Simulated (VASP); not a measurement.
Input of a VASP 6.6.1 run:

File INCAR:

```
SYSTEM = Ta4N3
ALGO = Normal ; EDIFF = 1E-7
ENCUT = 520 ; GGA = PS
ISIF = 2 ; ISMEAR = 0
LASPH = .True. ; LCHARG = .False.
LREAL = .False. ; LWAVE = .False.
NBANDS = 38 ; NELM = 80
PREC = Accurate ; SIGMA = 0.1
```

Contents of KPOINTS:

```
k-points
0
Gamma
  12 12 12
  0 0 0
```

File POSCAR:

```
Ta4N3
1.0
   -2.1785721947      2.1785721947      4.2726760247
    2.1785721947     -2.1785721947      4.2726760247
    2.1785721947      2.1785721947     -4.2726760247
Ta N
4 3
Direct
    0.0000000000      0.5000000000      0.5000000000
    0.2607537427      0.2607537427      0.0000000000
    0.5000000000      0.0000000000      0.5000000000
    0.7392462573      0.7392462573      0.0000000000
    0.7500000000      0.2500000000      0.5000000000
    0.0000000000      0.0000000000      0.0000000000
    0.2500000000      0.7500000000      0.5000000000
```

Potentials or basis: VASP PAW PBE potentials, release 64 (Ta_pv, N).

The run is started by

```bash
$ cat potpaw_PBE.64/Ta_pv/POTCAR potpaw_PBE.64/N/POTCAR > POTCAR
$ mpirun -np 1 vasp_std > vasp.out
```

Question: Estimate the pressure.

Answer: 0.7 GPa.

Question: Predict the largest force.

Answer: 0.033 eV/Å.

Forces on the atoms (eV/Å):
```
Ta   0.000  0.000  0.000
Ta   0.000  0.000  0.033
Ta   0.000  0.000  0.000
Ta   0.000  0.000 -0.033
N    0.000  0.000  0.000
N    0.000  0.000  0.000
N    0.000  0.000  0.000
```

Caveat: the PAW data sets were made with another functional, which shifts forces and pressure a little; an odd number of electrons without spin polarisation forces a metal; a magnetic or distorted state may lie lower.

Time and hardware: the PBEsol single point behind this (7 atoms in its input) took 6 min of wall time on one MPI rank of Intel Xeon 6975P-C (Granite Rapids). The host was shared, so the time is rough.
